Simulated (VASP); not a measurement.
# Be5Pd (F-43m) in VASP: single point with LDA

Aim: the single point of Be5Pd with LDA.

All numbers are computed with VASP 6.6.1; they aren't measurements. Logs are shortened: lines on timing, memory, paths and dates and some standing lists are left out, and cuts for length are marked.

### 1 The cell of the first run

It takes space group F-43m (No. 216, cubic). The conventional cell has a = 5.976 Å, b = 5.976 Å, c = 5.976 Å, α = 90.00°, β = 90.00°, γ = 90.00°. Be (site symmetry -43m) has 12 Be at 2.48 Å and 4 Pd at 2.59 Å within 3.3 Å. Be (site symmetry 3m) has 9 Be at 2.11 to 2.48 Å and 3 Pd at 2.48 Å within 2.8 Å. Pd (site symmetry -43m) has 16 Be at 2.48 to 2.59 Å within 3.3 Å.

### 2 Single point, LDA

INCAR reads:

```
PREC     = Accurate       # precision mode
ENCUT    = 600            # plane-wave cutoff, eV
EDIFF    = 1E-6           # SCF threshold, eV
ISMEAR   = 0              # smearing method
SIGMA    = 0.5            # smearing width, eV
LREAL    = False          # projectors in reciprocal space
LASPH    = True           # aspherical terms in the spheres
NELM     = 120            # most SCF steps
ALGO     = Normal         # electronic algorithm
ISIF     = 2              # what is computed and relaxed
LWAVE    = False          # write WAVECAR
LCHARG   = False          # write CHGCAR
GGA      = CA             # functional
NBANDS   = 19             # bands
GGA_COMPAT= False
```

KPOINTS reads:

```
Automatic mesh
0
Gamma
  7 7 7
```

POSCAR reads:

```
Be5Pd
1.0
    0.0000000000      2.9879166400      2.9879166400
    2.9879166400      0.0000000000      2.9879166400
    2.9879166400      2.9879166400      0.0000000000
Be Pd
5 1
Direct
    0.2500000000      0.2500000000      0.2500000000
    0.6246144500      0.6246144500      0.6246144500
    0.1261566500      0.6246144500      0.6246144500
    0.6246144500      0.1261566500      0.6246144500
    0.6246144500      0.6246144500      0.1261566500
    0.0000000000      0.0000000000      0.0000000000
```

Potentials or basis: VASP PAW LDA potentials, release 64 (Be, Pd).

Launch:

```
$ cat potpaw_LDA.64/Be/POTCAR potpaw_LDA.64/Pd/POTCAR > POTCAR
$ mpirun -np 1 vasp_std > vasp.out
```

OUTCAR:

```text
PREC = Accurate
   ENCUT = 600
   EDIFF = 1E-6
   ISMEAR = 0
   LREAL = False
   LASPH = True
   NELM = 120
   ISIF = 2
   GGA = CA

 ion  position               nearest neighbor table
   1  0.250  0.250  0.250-   6 2.59   6 2.59   6 2.59   6 2.59
   2  0.625  0.625  0.625-   3 2.11   4 2.11   5 2.11   3 2.12   4 2.12   5 2.12   6 2.48   6 2.48
                             6 2.48
   3  0.126  0.625  0.625-   2 2.11   4 2.11   5 2.11   4 2.12   5 2.12   2 2.12   6 2.48   6 2.48
                             6 2.48
   4  0.625  0.126  0.625-   2 2.11   3 2.11   5 2.11   3 2.12   5 2.12   2 2.12   6 2.48   6 2.48
                             6 2.48
   5  0.625  0.625  0.126-   2 2.11   3 2.11   4 2.11   4 2.12   3 2.12   2 2.12   6 2.48   6 2.48
                             6 2.48
   6  0.000  0.000  0.000-   3 2.48   4 2.48   5 2.48   2 2.48   2 2.48   2 2.48   5 2.48   3 2.48
                             4 2.48   4 2.48   3 2.48   5 2.48   1 2.59   1 2.59   1 2.59   1 2.59

  LATTYP: Found a face centered cubic cell.
 ALAT       =     5.9758332800

  Lattice vectors:

 A1 = (   0.0000000000,   2.9879166400,   2.9879166400)
 A2 = (   2.9879166400,   0.0000000000,   2.9879166400)
 A3 = (   2.9879166400,   2.9879166400,   0.0000000000)

Analysis of symmetry for initial positions (statically):
=====================================================================
 Subroutine PRICEL returns:
 Original cell was already a primitive cell.

 Routine SETGRP: Setting up the symmetry group for a
 face centered cubic supercell.

 Subroutine GETGRP returns: Found 24 space group operations
 (whereof 24 operations were pure point group operations)
 out of a pool of 48 trial point group operations.

The static configuration has the point symmetry T_d .

Analysis of symmetry for dynamics (positions and initial velocities):
=====================================================================
 Subroutine PRICEL returns:
 Original cell was already a primitive cell.

 Routine SETGRP: Setting up the symmetry group for a
 face centered cubic supercell.

 Subroutine GETGRP returns: Found 24 space group operations
 (whereof 24 operations were pure point group operations)
 out of a pool of 48 trial point group operations.

The dynamic configuration has the point symmetry T_d .

 Subroutine INISYM returns: Found 24 space group operations
 (whereof 24 operations are pure point group operations),
 and found     1 'primitive' translations

----------------------------------------------------------------------------------------

                                     Primitive cell

  volume of cell :      53.3501

  direct lattice vectors                    reciprocal lattice vectors
     0.000000000  2.987916640  2.987916640    -0.167340679  0.167340679  0.167340679
     2.987916640  0.000000000  2.987916640     0.167340679 -0.167340679  0.167340679
     2.987916640  2.987916640  0.000000000     0.167340679  0.167340679 -0.167340679

  length of vectors
     4.225552236  4.225552236  4.225552236     0.289842559  0.289842559  0.289842559

  position of ions in fractional coordinates (direct lattice)
     0.250000000  0.250000000  0.250000000
     0.624614450  0.624614450  0.624614450
     0.126156650  0.624614450  0.624614450
     0.624614450  0.126156650  0.624614450
     0.624614450  0.624614450  0.126156650
     0.000000000  0.000000000  0.000000000

  ion indices of the primitive-cell ions
   primitive index   ion index
                 1           1
                 2           2
                 3           3
                 4           4
                 5           5
                 6           6

----------------------------------------------------------------------------------------

 KPOINTS: Automatic mesh

Automatic generation of k-mesh.
 Grid dimensions read from file:
 generate k-points for:    7    7    7

 Generating k-lattice:

  Cartesian coordinates                     Fractional coordinates (reciprocal lattice)
    -0.023905811  0.023905811  0.023905811     0.142857143  0.000000000  0.000000000
     0.023905811 -0.023905811  0.023905811     0.000000000  0.142857143  0.000000000
     0.023905811  0.023905811 -0.023905811     0.000000000  0.000000000  0.142857143

  Length of vectors
     0.041406080  0.041406080  0.041406080

  Shift w.r.t. Gamma in fractional coordinates (k-lattice)
     0.000000000  0.000000000  0.000000000

 Subroutine IBZKPT returns following result:
 ===========================================

 Found     20 irreducible k-points:

 Following reciprocal coordinates:
            Coordinates               Weight
  0.000000  0.000000  0.000000      1.000000
  0.142857  0.000000  0.000000      8.000000
  0.285714  0.000000  0.000000      8.000000
  0.428571  0.000000  0.000000      8.000000
  0.142857  0.142857  0.000000      6.000000
  0.285714  0.142857  0.000000     24.000000
[... 12 lines left out ...]
 -0.428571  0.428571  0.142857     24.000000
 -0.285714  0.428571  0.142857     24.000000
   k-points           NKPTS =     20   k-points in BZ     NKDIM =     20   number of bands    NBANDS=     19
   number of dos      NEDOS =    301   number of ions     NIONS =      6
   total plane-waves  NPLWV =  46656
   dimension x,y,z NGX =    36 NGY =   36 NGZ =   36
   dimension x,y,z NGXF=    72 NGYF=   72 NGZF=   72
   ions per type =               5   1
   NGX,Y,Z   is equivalent  to a cutoff of  14.16, 14.16, 14.16 a.u.
   NGXF,Y,Z  is equivalent  to a cutoff of  28.33, 28.33, 28.33 a.u.
 SYSTEM =  unknown system
   PREC   = accura    normal or accurate (medium, high low for compatibility)
   ISTART =      0    job   : 0-new  1-cont  2-samecut
   ICHARG =      2    charge: 1-file 2-atom 10-const
   ISPIN  =      1    spin polarized calculation?
   LNONCOLLINEAR =      F non collinear calculations
   LSORBIT =      F    spin-orbit coupling
   LASPH  =      T    aspherical Exc in radial PAW
   ENCUT  =  600.0 eV  44.10 Ry    6.64 a.u.   8.44  8.44  8.44*2*pi/ulx,y,z
   NELM   =    120;   NELMIN=  2; NELMDL= -5     # of ELM steps
   EDIFF  = 0.1E-05   stopping-criterion for ELM
   LREAL  =      F    real-space projection
   EDIFFG = 0.1E-04   stopping-criterion for IOM
   NSW    =      0    number of steps for IOM
   IBRION =     -1    ionic relax: 0-MD 1-quasi-New 2-CG
   NFREE  =      0    steps in history (QN), initial steepest desc. (CG)
   ISIF   =      2    stress and relaxation
   ISYM   =      2    0-nonsym 1-usesym 2-fastsym
   POTIM  = 0.5000    time-step for ionic-motion
   TEBEG  =    0.0;   TEEND  =   0.0 temperature during run
   PSTRESS=    0.0 pullay stress
   NELECT =      20.0000    total number of electrons
   NUPDOWN=      -1.0000    fix difference up-down
   EMIN   =  10.00;   EMAX   =-10.00  energy-range for DOS
   EFERMI =   0.00;   METHOD = LEGACY
   ISMEAR =     0;   SIGMA  =   0.50  broadening in eV -4-tet -1-fermi 0-gaus
   EFERMI_NEDOS =   21; number of points for ismear=-14 and -15
   IALGO  =     38    algorithm
   IMIX   =      4    mixing-type and parameters
     AMIX     =   0.40;   BMIX     =  1.00
     AMIX_MAG =   1.60;   BMIX_MAG =  1.00
  volume/ion in A,a.u.               =       8.89        60.00
  Fermi-wavevector in a.u.,A,eV,Ry     =   1.180429  2.230686 18.958514  1.393411
  Thomas-Fermi vector in A             =   2.316721
   LORBIT       =      0    0 simple, 1 ext, 2 COOP (PROOUT), +10 PAW based schemes
   GGA     = CA    functional components
   LHFCALC =     F    Hartree Fock is set to
   AEXX    =    0.0000 exact exchange contribution
   IVDW    =     0    specifies the selected vdW correction
   LEPSILON=     F    determine dielectric tensor
   LRPA    =     F    only Hartree local field effects (RPA)
 non-spin polarized calculation
 Gauss-broadening in eV      SIGMA  =   0.50
  energy-cutoff  :      600.00
  volume of cell :       53.35
 maximum number of plane-waves:      1807
 NGX is ok and might be reduce to    36

 number of electron      20.0000002 magnetization

 Free energy of the ion-electron system (eV)
  ---------------------------------------------------
  ext. energy  EPLUGINS =         0.00000000
  ---------------------------------------------------
  free energy    TOTEN  =       -29.57274804 eV

  energy without entropy =      -29.48389310  energy(sigma->0) =      -29.52832057

 E-fermi :   7.7429     XC(G=0): -11.4682

 val. band max:        7.6496482435   @ k =   0.0000   0.0000   0.0000
 cond. band min:       7.7957818064   @ k =  -0.4286   0.4286   0.0000
 fundamental gap:      0.1461335628
 Fermi energy:         7.7428899452

 k-point     1 :       0.0000    0.0000    0.0000
  band No.  band energies     occupation
      1      -2.5547      2.00000
      2       2.3753      2.00000
      3       2.3753      2.00000
      4       2.3753      2.00000
      5       3.0459      2.00000
      6       3.0459      2.00000
[... 11 lines left out ...]
     18      13.9669      0.00000
     19      13.9669      0.00000

 k-point     2 :       0.1429    0.0000    0.0000
  band No.  band energies     occupation
      1      -2.3432      2.00000
      2       2.1397      2.00000
      3       2.4296      2.00000
      4       2.4296      2.00000
      5       3.0704      2.00000
      6       3.0704      2.00000
[... 11 lines left out ...]
     18      14.9174      0.00000
     19      14.9174      0.00000

 k-point     3 :       0.2857    0.0000    0.0000
  band No.  band energies     occupation
      1      -1.7258      2.00000
      2       1.4813      2.00000
      3       2.4863      2.00000
      4       2.4863      2.00000
      5       3.2490      2.00000
      6       3.2490      2.00000
[... 11 lines left out ...]
     18      16.5885      0.00000
     19      16.5885      0.00000

 k-point     4 :       0.4286    0.0000    0.0000
  band No.  band energies     occupation
      1      -0.7800      2.00000
      2       0.4659      2.00000
      3       2.4758      2.00000
      4       2.4758      2.00000
      5       3.5434      2.00000
      6       3.5434      2.00000
[... 11 lines left out ...]
     18      16.8533      0.00000
     19      17.6529      0.00000

 k-point     5 :       0.1429    0.1429    0.0000
  band No.  band energies     occupation
      1      -2.2731      2.00000
      2       2.0946      2.00000
      3       2.4994      2.00000
      4       2.4994      2.00000
      5       2.8159      2.00000
      6       3.1395      2.00000
[... 11 lines left out ...]
     18      14.1861      0.00000
     19      15.4541      0.00000
[... 246 lines left out ...]
      2       1.5516      2.00000
      3       1.8441      2.00000
      4       2.6874      2.00000
      5       3.1060      2.00000
      6       3.5626      2.00000
[... 11 lines left out ...]
     18      16.2853      0.00000
     19      17.5190      0.00000

 k-point    18 :      -0.4286    0.2857    0.1429
  band No.  band energies     occupation
      1      -0.2707      2.00000
      2       0.8073      2.00000
      3       1.7133      2.00000
      4       2.6122      2.00000
      5       3.2526      2.00000
      6       3.5983      2.00000
[... 11 lines left out ...]
     18      17.1566      0.00000
     19      17.5489      0.00000

 k-point    19 :      -0.4286    0.4286    0.1429
  band No.  band energies     occupation
      1      -0.0333      2.00000
      2       1.1334      2.00000
      3       1.5002      2.00000
      4       2.4715      2.00000
      5       3.5113      2.00000
      6       3.6068      2.00000
[... 11 lines left out ...]
     18      17.0285      0.00000
     19      17.2067      0.00000

 k-point    20 :      -0.2857    0.4286    0.1429
  band No.  band energies     occupation
      1       0.5247      2.00000
      2       0.8308      2.00000
      3       1.2457      2.00000
      4       2.1829      2.00000
      5       3.3707      2.00000
      6       3.6430      2.00000
[... 11 lines left out ...]
     18      17.1828      0.00000
     19      17.3455      0.00000

------------------------ aborting loop because EDIFF is reached ----------------------------------------

  FORCE on cell =-STRESS in cart. coord.  units (eV):
  Direction    XX          YY          ZZ          XY          YZ          ZX
  --------------------------------------------------------------------------------------
  -------------------------------------------------------------------------------------
  Total       -2.0620741     -2.0620741     -2.0620741     -0.0000000     -0.0000000      0.0000000
  in kB      -61.9269132    -61.9269132    -61.9269132     -0.0000000     -0.0000000      0.0000000
  external PRESSURE =     -61.9269132 kB  Pullay stress =       0.0000000 kB

 VOLUME and BASIS-vectors are now :
 -----------------------------------------------------------------------------
  energy-cutoff  :      600.00
  volume of cell :       53.35
      direct lattice vectors                 reciprocal lattice vectors
     0.000000000  2.987916640  2.987916640    -0.167340679  0.167340679  0.167340679
     2.987916640  0.000000000  2.987916640     0.167340679 -0.167340679  0.167340679
     2.987916640  2.987916640  0.000000000     0.167340679  0.167340679 -0.167340679

 POSITION                                       TOTAL-FORCE (eV/Angst)
 -----------------------------------------------------------------------------------
      1.49396      1.49396      1.49396        -0.000000     -0.000000     -0.000000
      3.73259      3.73259      3.73259         0.048084      0.048084      0.048084
      3.73259      2.24324      2.24324         0.048084     -0.048084     -0.048084
      2.24324      3.73259      2.24324        -0.048084      0.048084     -0.048084
      2.24324      2.24324      3.73259        -0.048084     -0.048084      0.048084
      0.00000      0.00000      0.00000        -0.000000     -0.000000     -0.000000
 -----------------------------------------------------------------------------------
    total drift:                                0.000000      0.000000      0.000000

  FREE ENERGIE OF THE ION-ELECTRON SYSTEM (eV)
  ---------------------------------------------------
  free  energy   TOTEN  =       -29.5727480392 eV

  energy  without entropy=      -29.4838930966  energy(sigma->0) =      -29.52832057
```

Run time: 18 s. Hardware: 1 thread of Intel Xeon 8481C, shared host; peak memory 0.18 GiB.

What came out:

```yaml
Free_energy: -29.5727 eV
Pressure: -6.2 GPa
Largest_force: 0.083 eV/Å
Band_gap_on_the_k_mesh: zero (bands 10 and 11 overlap by 0.52 eV)
```

Forces on the atoms (eV/Å):
```
Be   0.000  0.000  0.000
Be   0.048  0.048  0.048
Be   0.048 -0.048 -0.048
Be  -0.048  0.048 -0.048
Be  -0.048 -0.048  0.048
Pd   0.000  0.000  0.000
```

Caveat: the cell stands under tension; so wide a smearing shifts energies and pressures.

The gap in the log of VASP goes by the Fermi energy; the results here count the filled bands.